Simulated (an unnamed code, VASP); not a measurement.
# Two plane-wave programs on AlN

```
CELL_PARAMETERS angstrom
-1.63784 2.83682 0.00000
0.00000 0.00000 4.10063
4.91352 2.83682 0.00000
ATOMIC_POSITIONS crystal
Al 0.66020 0.75000 0.09389
Al 0.00000 0.75000 0.66667
Al 0.00000 0.25000 0.33333
Al 0.50000 0.25000 0.83333
N 0.50000 0.25000 0.16667
N 0.00000 0.25000 0.66667
N 0.00000 0.75000 0.33333
N 0.50000 0.75000 0.83333
```

Alike in both runs: task single point; functional LDA; k mesh 8 × 6 × 4; occupations gaussian, width 0.05 eV; no spin polarisation.

|  | VASP | unnamed code |
| --- | --- | --- |
| version | VASP 6.6.1 | unnamed code |
| potentials or method | VASP PAW LDA potentials, release 64 (Al, N_h) | scalar-relativistic, plane waves, PAW |
| plane-wave cutoff (eV) | 1330 | 420 |
| valence electrons in the cell | 32 | 32 |

The unnamed code gave:

| Item | Value |
| --- | --- |
| gap on the k mesh at the Fermi level (eV) | 1.98 |
| least direct gap on the mesh (eV) | 1.98 |
| pressure (GPa) | 10.8 |
| traceless stress, the component that is largest in VASP (GPa) | 16.22 |
| rms of the force components (eV/Å) | 2.918 |

Which values does VASP return?

gap on the k mesh at the Fermi level (eV): 1.99; least direct gap on the mesh (eV): 1.99; pressure (GPa): 11.7; traceless stress, the component that is largest in VASP (GPa): 16.78; rms of the force components (eV/Å): 2.957.

The unnamed code warns that its potentials were made for another functional, while VASP's fit it. LDA's correlation is that of Perdew and Zunger in VASP and of Perdew and Wang (1992) in the unnamed code. Atom by atom the forces differ by 0.050 eV/Å (rms over components).

Run times:

- unnamed code: 17 s of wall time on 2 threads of an Arm Neoverse N1, started by `dft run input.yaml --threads 2 --pin off --max-ram 4096MiB --backend cpu --events-out ev --progress --plain --runs-dir out`.

Each run was timed once on a host shared with other jobs, which can slow it. A run may also have computed things that aren't shown. The unnamed code was a development build.
